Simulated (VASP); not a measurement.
# PbF2 (Fm-3m) in VASP: notebook

PbF2 is run at these levels: PBEsol; tasks: dielectric tensor, elastic constants.

Everything below comes from runs of VASP 6.6.1. Logs are shortened: lines on timing, memory, paths and dates and some standing lists are left out, and cuts for length are marked.

## Step 1: The cell of the first run

It takes space group Fm-3m (No. 225, cubic). The conventional cell has a = 5.927 Å, b = 5.927 Å, c = 5.927 Å, α = 90.00°, β = 90.00°, γ = 90.00°. Pb (site symmetry m-3m) has 8 F at 2.57 Å within 3.4 Å. F (site symmetry -43m) has 4 Pb at 2.57 Å and 6 F at 2.96 Å within 3.4 Å.

## Step 2: Dielectric tensor, PBEsol

Contents of INCAR:

```
SYSTEM = PbF2
  PREC = Accurate
  ENCUT = 520
  EDIFF = 1E-8
  ISMEAR = 0
  SIGMA = 0.01
  LREAL = .FALSE.
  LASPH = .TRUE.
  NELM = 120
  ALGO = Normal
  ISIF = 2
  LWAVE = .FALSE.
  LCHARG = .FALSE.
  GGA = PS
  LEPSILON = .TRUE.
  GGA_COMPAT = .FALSE.
```

Contents of KPOINTS:

```
Automatic mesh
0
G
  8 8 8
  0 0 0
```

Contents of POSCAR:

```
PbF2
1.0
    0.0000000000      2.9636600000      2.9636600000
    2.9636600000      0.0000000000      2.9636600000
    2.9636600000      2.9636600000      0.0000000000
Pb F
1 2
Direct
    0.0000000000      0.0000000000      0.0000000000
    0.7500000000      0.7500000000      0.7500000000
    0.2500000000      0.2500000000      0.2500000000
```

Potentials or basis: VASP PAW PBE potentials, release 64 (Pb_d, F).

The run is started by

```console
> cat potpaw_PBE.64/Pb_d/POTCAR potpaw_PBE.64/F/POTCAR > POTCAR
> mpirun -np 1 vasp_std > vasp.out
```

OUTCAR:

```text
SYSTEM = PbF2
   PREC = Accurate
   ENCUT = 520
   EDIFF = 1E-8
   ISMEAR = 0
   LREAL = .FALSE.
   LASPH = .TRUE.
   NELM = 120
   ISIF = 2
   GGA = PS
   LEPSILON = .TRUE.

 ion  position               nearest neighbor table
   1  0.000  0.000  0.000-   2 2.57   2 2.57   2 2.57   3 2.57   3 2.57   3 2.57   3 2.57   2 2.57

   2  0.750  0.750  0.750-   1 2.57   1 2.57   1 2.57   1 2.57
   3  0.250  0.250  0.250-   1 2.57   1 2.57   1 2.57   1 2.57

  LATTYP: Found a face centered cubic cell.
 ALAT       =     5.9273200000

  Lattice vectors:

 A1 = (   0.0000000000,   2.9636600000,   2.9636600000)
 A2 = (   2.9636600000,   0.0000000000,   2.9636600000)
 A3 = (   2.9636600000,   2.9636600000,   0.0000000000)

Analysis of symmetry for initial positions (statically):
=====================================================================
 Subroutine PRICEL returns:
 Original cell was already a primitive cell.

 Routine SETGRP: Setting up the symmetry group for a
 face centered cubic supercell.

 Subroutine GETGRP returns: Found 48 space group operations
 (whereof 48 operations were pure point group operations)
 out of a pool of 48 trial point group operations.

The static configuration has the point symmetry O_h .

Analysis of symmetry for dynamics (positions and initial velocities):
=====================================================================
 Subroutine PRICEL returns:
 Original cell was already a primitive cell.

 Routine SETGRP: Setting up the symmetry group for a
 face centered cubic supercell.

 Subroutine GETGRP returns: Found 48 space group operations
 (whereof 48 operations were pure point group operations)
 out of a pool of 48 trial point group operations.

The dynamic configuration has the point symmetry O_h .

 Subroutine INISYM returns: Found 48 space group operations
 (whereof 48 operations are pure point group operations),
 and found     1 'primitive' translations

----------------------------------------------------------------------------------------

                                     Primitive cell

  volume of cell :      52.0613

  direct lattice vectors                    reciprocal lattice vectors
     0.000000000  2.963660000  2.963660000    -0.168710311  0.168710311  0.168710311
     2.963660000  0.000000000  2.963660000     0.168710311 -0.168710311  0.168710311
     2.963660000  2.963660000  0.000000000     0.168710311  0.168710311 -0.168710311

  length of vectors
     4.191248166  4.191248166  4.191248166     0.292214830  0.292214830  0.292214830

  position of ions in fractional coordinates (direct lattice)
     0.000000000  0.000000000  0.000000000
     0.750000000  0.750000000  0.750000000
     0.250000000  0.250000000  0.250000000

  ion indices of the primitive-cell ions
   primitive index   ion index
                 1           1
                 2           2
                 3           3

----------------------------------------------------------------------------------------

 KPOINTS: Automatic mesh

Automatic generation of k-mesh.
 Grid dimensions read from file:
 generate k-points for:    8    8    8

 Generating k-lattice:

  Cartesian coordinates                     Fractional coordinates (reciprocal lattice)
    -0.021088789  0.021088789  0.021088789     0.125000000  0.000000000  0.000000000
     0.021088789 -0.021088789  0.021088789     0.000000000  0.125000000  0.000000000
     0.021088789  0.021088789 -0.021088789     0.000000000  0.000000000  0.125000000

  Length of vectors
     0.036526854  0.036526854  0.036526854
[... 76 lines left out ...]
  Fermi-wavevector in a.u.,A,eV,Ry     =   1.331340  2.515869 24.115883  1.772467
  Thomas-Fermi vector in A             =   2.460359
   LORBIT       =      0    0 simple, 1 ext, 2 COOP (PROOUT), +10 PAW based schemes
   GGA     = PS    functional components
   LHFCALC =     F    Hartree Fock is set to
   AEXX    =    0.0000 exact exchange contribution
   IVDW    =     0    specifies the selected vdW correction
   LEPSILON=     T    determine dielectric tensor
   LRPA    =     F    only Hartree local field effects (RPA)
 non-spin polarized calculation
 Gauss-broadening in eV      SIGMA  =   0.01
  energy-cutoff  :      520.00
  volume of cell :       52.06
 maximum number of plane-waves:      1424
   NGX = 15   NGY = 15   NGZ = 15

--------------------------------------- Ionic step        1  -------------------------------------------

 number of electron      28.0000005 magnetization

 E-fermi :   1.8324     XC(G=0):  -9.6593

 val. band max:        1.7364382986   @ k =  -0.2500   0.5000   0.2500
 cond. band min:       6.0406301776   @ k =   0.5000   0.5000   0.0000
 fundamental gap:      4.3041918790
 Fermi energy:         1.8324227620

 k-point     1 :       0.0000    0.0000    0.0000
  band No.  band energies     occupation
      1     -19.2398      2.00000
      2     -18.5986      2.00000
      3     -12.6274      2.00000
      4     -12.6274      2.00000
      5     -12.6274      2.00000
      6     -12.5637      2.00000
[... 481 lines left out ...]
      5     -12.5416      2.00000
      6     -12.5119      2.00000
[... 10 lines left out ...]
     17       9.3895      0.00000
     18      12.5458      0.00000

 [... further k-points ...]

  FORCE on cell =-STRESS in cart. coord.  units (eV):
  Direction    XX          YY          ZZ          XY          YZ          ZX
  --------------------------------------------------------------------------------------
  -------------------------------------------------------------------------------------
  Total       -0.4207737     -0.4207737     -0.4207737      0.0000000      0.0000000     -0.0000000
  in kB      -12.9492324    -12.9492324    -12.9492324      0.0000000      0.0000000     -0.0000000
  external PRESSURE =     -12.9492324 kB  Pullay stress =       0.0000000 kB

 VOLUME and BASIS-vectors are now :
 -----------------------------------------------------------------------------
  energy-cutoff  :      520.00
  volume of cell :       52.06
      direct lattice vectors                 reciprocal lattice vectors
     0.000000000  2.963660000  2.963660000    -0.168710311  0.168710311  0.168710311
     2.963660000  0.000000000  2.963660000     0.168710311 -0.168710311  0.168710311
     2.963660000  2.963660000  0.000000000     0.168710311  0.168710311 -0.168710311

 POSITION                                       TOTAL-FORCE (eV/Angst)
 -----------------------------------------------------------------------------------
      0.00000      0.00000      0.00000         0.000000     -0.000000      0.000000
      4.44549      4.44549      4.44549        -0.000000     -0.000000     -0.000000
      1.48183      1.48183      1.48183         0.000000      0.000000      0.000000
 -----------------------------------------------------------------------------------
    total drift:                                0.000000     -0.000000      0.000000

  FREE ENERGIE OF THE ION-ELECTRON SYSTEM (eV)
  ---------------------------------------------------
  free  energy   TOTEN  =       -14.9344015849 eV

  energy  without entropy=      -14.9344015849  energy(sigma->0) =      -14.93440158

 HEAD OF MICROSCOPIC STATIC DIELECTRIC TENSOR (INDEPENDENT PARTICLE, excluding Hartree and local field effects)
 ------------------------------------------------------
           3.734509     0.000000    -0.000000
           0.000000     3.734509     0.000000
           0.000000     0.000000     3.734509
 ------------------------------------------------------

 Free energy of the ion-electron system (eV)
  ---------------------------------------------------
  ---------------------------------------------------
  free energy    TOTEN  =        -0.37199978 eV

  energy without entropy =       -0.37199978

------------------------ aborting loop because EDIFF is reached ----------------------------------------

--------------------------------------- Ionic step        2  -------------------------------------------

------------------------ aborting loop because EDIFF is reached ----------------------------------------

--------------------------------------- Ionic step        3  -------------------------------------------

 Free energy of the ion-electron system (eV)
  ---------------------------------------------------
  ---------------------------------------------------
  free energy    TOTEN  =        -0.37199978 eV

  energy without entropy =       -0.37199978

------------------------ aborting loop because EDIFF is reached ----------------------------------------

 PIEZOELECTRIC TENSOR FIELD DIRECTION 3  (e Angst)
 -----------------------------------------------------------------------------
     0.00050  0.00000  0.00000           ( -0.00002  0.00000  0.00000)
     0.00000  0.00050 -0.00000           (  0.00000 -0.00002  0.00000)
     0.00000  0.00000 -0.00125           (  0.00000  0.00000 -0.00002)

 PIEZOELECTRIC TENSOR FIELD DIRECTION 3  (C/m^2)
 -----------------------------------------------------------------------------
     0.00015  0.00000  0.00000
     0.00000  0.00015 -0.00000
     0.00000  0.00000 -0.00039

 MACROSCOPIC STATIC DIELECTRIC TENSOR (including local field effects in DFT)
 ------------------------------------------------------
           3.382226     0.000000     0.000000
          -0.000000     3.382226     0.000000
           0.000000    -0.000000     3.382226
 ------------------------------------------------------

 PIEZOELECTRIC TENSOR (including local field effects)  for field in x, y, z        (e  Angst)
          XX          YY          ZZ          XY          YZ          ZX
  --------------------------------------------------------------------------------
  x     0.00000     0.00000     0.00000     0.00000     0.00000     0.00000
  y     0.00000     0.00000     0.00000     0.00000     0.00000     0.00000
  z     0.00000     0.00000     0.00000     0.00000     0.00000     0.00000

 PIEZOELECTRIC TENSOR (including local field effects)  for field in x, y, z        (C/m^2)
          XX          YY          ZZ          XY          YZ          ZX
  --------------------------------------------------------------------------------
  x     0.00000     0.00000     0.00000     0.00000     0.00000     0.00000
  y     0.00000     0.00000     0.00000     0.00000     0.00000     0.00000
  z     0.00000     0.00000     0.00000     0.00000     0.00000     0.00000

 BORN EFFECTIVE CHARGES (including local field effects) (in |e|, cummulative output)
 ---------------------------------------------------------------------------------
 ion    1
    1     3.19983     0.00000     0.00000
    2     0.00000     3.19983     0.00000
    3     0.00000     0.00000     3.19983
 ion    2
    1    -1.59991     0.00000     0.00000
    2     0.00000    -1.59991     0.00000
    3     0.00000     0.00000    -1.59991
 ion    3
    1    -1.59991     0.00000     0.00000
    2     0.00000    -1.59991     0.00000
    3     0.00000     0.00000    -1.59991
```

It took 4 min on 1 thread of AMD EPYC 9R45 (Zen 5), shared host; peak memory 0.28 GiB.

What came out:

| Property | Result |
| --- | --- |
| Band gap on the k mesh | 4.30 eV (least direct gap 4.46 eV) |
| Electronic dielectric tensor (diagonal) | 3.38 |
| Born charges (mean of the diagonal) | Pb +3.20; F -1.60 e |

Levels at points of the mesh, in eV from the valence-band top:
| k point | band 11 | band 12 | band 13 | band 14 | band 15 | band 16 | band 17 | band 18 |
| --- | --- | --- | --- | --- | --- | --- | --- | --- |
| (0.00, 0.00, 0.00) | -2.48 | -1.98 | -1.98 | -1.98 | 6.67 | 6.67 | 6.67 | 10.51 |
| (0.50, 0.00, 0.00) | -2.69 | -2.14 | -2.14 | -0.02 | 4.94 | 7.58 | 7.58 | 13.08 |
| (0.50, 0.50, 0.00) | -1.55 | -1.54 | -1.54 | -0.15 | 4.30 | 7.82 | 7.82 | 8.82 |

Electronic dielectric tensor:
```
3.38 0.00 0.00
0.00 3.38 0.00
0.00 0.00 3.38
```

Born effective charge tensors (e):
atom 1, Pb
```
3.20 0.00 0.00
0.00 3.20 0.00
0.00 0.00 3.20
```
atom 2, F
```
-1.60  0.00  0.00
 0.00 -1.60  0.00
 0.00  0.00 -1.60
```
atom 3, F
```
-1.60  0.00  0.00
 0.00 -1.60  0.00
 0.00  0.00 -1.60
```

Caveat: the PAW data sets were made with another functional, which shifts forces and pressure a little; spin-orbit coupling is left out, which moves the levels of the heavy elements.

## Step 3: Elastic constants, PBEsol

Contents of INCAR:

```
SYSTEM = PbF2
PREC = Accurate
ENCUT = 600
EDIFF = 1E-8
ISMEAR = 0
SIGMA = 0.01
LREAL = .False.
LASPH = .True.
NELM = 120
ALGO = Normal
ISIF = 3
LWAVE = .False.
LCHARG = .False.
GGA = PS
IBRION = 6
NFREE = 2
POTIM = 0.015
NSW = 1
GGA_COMPAT = .False.
```

Contents of KPOINTS:

```
regular mesh
0
Gamma
  6 6 6
  0 0 0
```

POSCAR is that of step 2.

Potentials or basis: VASP PAW PBE potentials, release 64 (Pb_d, F).

The run is started by

```console
> cat potpaw_PBE.64/Pb_d/POTCAR potpaw_PBE.64/F/POTCAR > POTCAR
> mpirun -np 1 vasp_std > vasp.out
```

OUTCAR:

```text
SYSTEM = PbF2
   PREC = Accurate
   ENCUT = 600
   EDIFF = 1E-8
   ISMEAR = 0
   LREAL = .False.
   LASPH = .True.
   NELM = 120
   ISIF = 3
   GGA = PS
   IBRION = 6
   NFREE = 2
   POTIM = 0.015
   NSW = 1

 ion  position               nearest neighbor table
   1  0.000  0.000  0.000-   2 2.57   2 2.57   2 2.57   3 2.57   3 2.57   3 2.57   3 2.57   2 2.57

   2  0.750  0.750  0.750-   1 2.57   1 2.57   1 2.57   1 2.57
   3  0.250  0.250  0.250-   1 2.57   1 2.57   1 2.57   1 2.57

  LATTYP: Found a face centered cubic cell.
 ALAT       =     5.9273200000

  Lattice vectors:

 A1 = (   0.0000000000,   2.9636600000,   2.9636600000)
 A2 = (   2.9636600000,   0.0000000000,   2.9636600000)
 A3 = (   2.9636600000,   2.9636600000,   0.0000000000)

Analysis of symmetry for initial positions (statically):
[... 928 lines left out ...]
  y     0.00000     0.00000     0.00000     0.00000     0.00000     0.00000
  z     0.00000     0.00000     0.00000     0.00000     0.00000     0.00000

 INTERNAL STRAIN TENSOR FOR ION    3 for displacements in x,y,z  (eV/Angst):
          X           Y           Z          XY          YZ          ZX
  --------------------------------------------------------------------------------
  x     0.00000    -0.00000    -0.00000     0.00000    -2.41421     0.00000
  y    -0.00000     0.00000    -0.00000     0.00000     0.00000    -2.41421
  z    -0.00000    -0.00000     0.00000    -2.41421     0.00000     0.00000

 Eigenvectors and eigenvalues of the dynamical matrix
 ----------------------------------------------------

   1 f  =    7.284113 THz    45.767434 2PiTHz  242.971868 cm-1    30.124659 meV
             X         Y         Z           dx          dy          dz
      0.000000  0.000000  0.000000    -0.000000   -0.000000   -0.000000
      4.445490  4.445490  4.445490    -0.000000   -0.000000   -0.707107
      1.481830  1.481830  1.481830     0.000000    0.000000    0.707107
[... 43 lines left out ...]
   9 f/i=    0.003671 THz     0.023065 2PiTHz    0.122447 cm-1     0.015182 meV
             X         Y         Z           dx          dy          dz
      0.000000  0.000000  0.000000     0.914259    0.090642    0.009208
      4.445490  4.445490  4.445490     0.277756    0.027538    0.002797
      1.481830  1.481830  1.481830     0.277756    0.027538    0.002797

--------------------------------------------------------------------------------------------------------

 ELASTIC MODULI CONTR FROM IONIC RELAXATION (kBar)
 Direction    XX          YY          ZZ          XY          YZ          ZX
 --------------------------------------------------------------------------------
 XX          -0.0000     -0.0000     -0.0000     -0.0000     -0.0000     -0.0000
 YY          -0.0000     -0.0000     -0.0000     -0.0000     -0.0000     -0.0000
 ZZ          -0.0000     -0.0000     -0.0000      0.0000     -0.0000     -0.0000
 XY          -0.0000     -0.0000      0.0000    -86.9794     -0.0000      0.0000
 YZ          -0.0000     -0.0000     -0.0000     -0.0000    -86.9794     -0.0000
 ZX          -0.0000     -0.0000     -0.0000      0.0000     -0.0000    -86.9794
 --------------------------------------------------------------------------------

 TOTAL ELASTIC MODULI (kBar)
 Direction    XX          YY          ZZ          XY          YZ          ZX
 --------------------------------------------------------------------------------
 XX        1078.4194    536.6417    536.6417     -0.0000     -0.0000     -0.0000
 YY         536.6417   1078.4194    536.6417     -0.0000     -0.0000     -0.0000
 ZZ         536.6417    536.6417   1078.4194      0.0000     -0.0000     -0.0000
 XY          -0.0000     -0.0000      0.0000    219.0052     -0.0000      0.0000
 YZ          -0.0000     -0.0000     -0.0000     -0.0000    219.0052     -0.0000
 ZX          -0.0000     -0.0000     -0.0000      0.0000     -0.0000    219.0052
 --------------------------------------------------------------------------------
```

stdout:

```text
POSCAR found type information on POSCAR PbF
 POSCAR found :  2 types and       3 ions
 scaLAPACK will be used
 -----------------------------------------------------------------------------
|                                                                             |
|                                                                             |
|     You enforced a specific xc type in the INCAR file but a different       |
|     I HOPE YOU KNOW WHAT YOU ARE DOING!                                     |
[... 32 lines left out ...]
 Finite differences progress:
 bond charge predicted
 Finite differences progress:
 bond charge predicted
 Finite differences progress:
 bond charge predicted
 Finite differences progress:
 bond charge predicted
 Finite differences progress:
 bond charge predicted
 Finite differences progress:
 bond charge predicted
 Finite differences progress:
```

Wall time 8 min (1 thread of AMD EPYC 9R45 (Zen 5), shared host); peak memory 0.29 GiB.

Results:

```yaml
Elastic_constants_C11_C12_C44: 107, 52, 22 GPa
Voigt_bulk_modulus: 70 GPa
Highest_phonon_frequency_at_Γ_LO-TO_splitting_left_out: 243 cm⁻¹
```

Phonon frequencies in cm⁻¹ (negative: imaginary):
| q point | frequencies |
| --- | --- |
| (0.000, 0.000, 0.000) | 0 0 0 102 102 102 243 243 243 |

Elastic tensor in Voigt notation (GPa, in the Cartesian axes of the cell as first typed):
```
107  52  52   0   0   0
 52 107  52   0   0   0
 52  52 107   0   0   0
  0   0   0  22   0   0
  0   0   0   0  22   0
  0   0   0   0   0  22
```

Clamped-ion elastic tensor (GPa):
```
107  52  52   0   0   0
 52 107  52   0   0   0
 52  52 107   0   0   0
  0   0   0  31   0   0
  0   0   0   0  31   0
  0   0   0   0   0  31
```

On the elastic constants: the cell is under a tension of 1.3 GPa (a pressure of −1.3 GPa), the mean of the first three numbers on OUTCAR's first "in kB" line. That line isn't among those quoted here. By the convention of its IBRION = 6 tables, VASP leaves the pressure out of the nine constants of the upper-left block (C11, C12, …, C33). The slopes of stress against strain, which give the moduli and decide stability, include it. So 1.3 GPa was taken from those nine, and the others, such as C44, are unchanged. That makes C11 107 GPa in place of 108, and the Voigt bulk modulus 70 GPa in place of 72. The table in the OUTCAR excerpt is as VASP printed it.

Caveat: the cell is under stress, which shifts elastic constants; the PAW data sets were made with another functional, which shifts forces and pressure a little; spin-orbit coupling is left out, which moves the levels of the heavy elements.
